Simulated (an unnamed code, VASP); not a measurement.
## Rh in VASP and in the unnamed code

```xyz
2
Lattice="2.7310 0.0000 0.0000 -1.3655 2.3651 0.0000 0.0000 0.0000 4.4285" Properties=species:S:1:pos:R:3 pbc="T T T"
Rh    1.0655    0.7884    3.3214
Rh    0.0000    1.5767    1.1071
```

Alike in both runs: task single point; functional PBEsol; k mesh 18 × 18 × 12; occupations gaussian, width 0.15 eV; no spin polarisation.

|  | VASP | unnamed code |
| --- | --- | --- |
| version | VASP 6.6.1 | unnamed code |
| potentials or method | VASP PAW PBE potentials, release 64 (Rh_pv) | scalar-relativistic, plane waves, PAW |
| plane-wave cutoff (eV) | 520 | 420 |
| valence electrons in the cell | 30 | 34 |

The unnamed code gave:

```
gap on the k mesh at the Fermi level (eV)                     : none
pressure (GPa)                                                : -11.1
traceless stress, the component that is largest in VASP (GPa) : 2.75
rms of the force components (eV/Å)                            : 0.543
```

Q: Which values does VASP return?

A: gap on the k mesh at the Fermi level (eV): none; pressure (GPa): -11.2; traceless stress, the component that is largest in VASP (GPa): 2.75; rms of the force components (eV/Å): 0.543.

VASP's potentials were made for PBE, not for PBEsol. Atom by atom the forces differ by 0.001 eV/Å (rms over components). A gap of «none» marks a metal or a gap that the smearing closes. VASP's potentials hold 30 valence electrons a cell and the unnamed code's 34, so a difference there can come from the potentials and not from the codes.

How long it took:

- unnamed code: 20 s of wall time on 1 thread of an AMD EPYC 7R43 (Zen 3), started by `dft run input.yaml --threads 1 --pin off --max-ram 2560MiB --backend cpu --events-out ev --progress --plain --runs-dir out`.

Each run was timed once on a shared host, so it is rough. A time includes anything else that the run computed. The unnamed code was a development build.
